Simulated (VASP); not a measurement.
**Ni: single point with LDA**

The system is Ni.

```
CELL_PARAMETERS angstrom
0.00000 1.77802 1.77802
1.77802 0.00000 1.77802
1.77802 1.77802 0.00000
ATOMIC_POSITIONS crystal
Ni 0.00000 0.00000 0.00000
```

```yaml
Program: VASP 6.6.1
Task: single point
Functional: LDA
Potentials_or_basis: VASP PAW LDA potentials, release 64 (Ni)
Cutoff: 520 eV
k_mesh: 24 × 24 × 24
Occupations: gaussian, width 0.15 eV
Spin: no spin polarisation
```

- Pressure: -22.5 GPa
- Band gap on the k mesh: zero (bands 5 and 6 overlap by 0.90 eV)

Levels at points of the mesh, in eV from the Fermi level:
```csv
k point,band 2,band 3,band 4,band 5,band 6,band 7,band 8,band 9
"(0.00, 0.00, 0.00)",-1.79,-1.79,-1.79,-0.71,-0.71,23.65,27.18,27.18
"(0.50, 0.00, 0.00)",-1.81,-1.81,-0.03,-0.02,-0.02,5.83,22.18,24.21
"(0.50, 0.50, 0.00)",-3.53,-0.01,0.15,0.15,2.61,9.28,14.66,14.66
```

It took 78 s on 1 thread of Intel(R) Xeon(R) Platinum 8259CL CPU @ 2.50GHz (Skylake/Cascade Lake), with other jobs on the host, peak memory 0.16 GiB.

Caveat: the cell stands under tension; the run has no spin polarisation. Spin polarisation is off, so any magnetic state and its effect on volume and gap are missing.
